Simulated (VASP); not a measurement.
Runs of VASP 6.6.1 on NiSb. The structure is that of space group P6_3/mmc (No. 194), or close to it. The cells are those of the table. 

```tsv
cell	gap on the mesh (eV)	pressure (GPa)
a = 3.916, b = 3.916, c = 5.070 Å, angles 90.0, 90.0, 120.0°, 4 atoms	none	(b)
a = 3.928, b = 3.928, c = 5.020 Å, angles 90.0, 90.0, 120.0°, 4 atoms	none	0.6
a = 3.926, b = 3.926, c = 5.020 Å, angles 90.0, 90.0, 120.0°, 4 atoms	none	0.8
a = 3.941, b = 3.941, c = 4.969 Å, angles 90.0, 90.0, 120.0°, 4 atoms	none	(a)
a = 3.936, b = 3.936, c = 4.969 Å, angles 90.0, 90.0, 120.0°, 4 atoms	none	1.5
```

Alike in all rows: task single point; level PBEsol; potentials or basis VASP PAW PBE potentials, release 64 (Ni, Sb); no spin polarisation; k mesh 18 × 18 × 10; cutoff (eV) 520; smearing gaussian 0.1 eV.

Problem. Fill in the values left out.

Solution. (a) 1.1; (b) 0.1.

Caveats: the PAW data sets were made with another functional, which shifts forces and pressure a little; spin-orbit coupling is left out, which moves the levels of the heavy elements.

A k mesh can miss the band edges, and the runs leave out spin-orbit coupling on Sb.

A gap of «none» marks levels without a gap at the run's occupations.

Timing: 5 timed runs behind this (PBEsol single point; inputs of 4 atoms) took 3 to 3.8 min of wall time each (median 3.4 min), on one MPI rank of Intel Xeon 6975P-C (Granite Rapids). Launch command: `mpirun -np 1 vasp_std > vasp.out`. The hosts were shared with other jobs, which can slow a run.
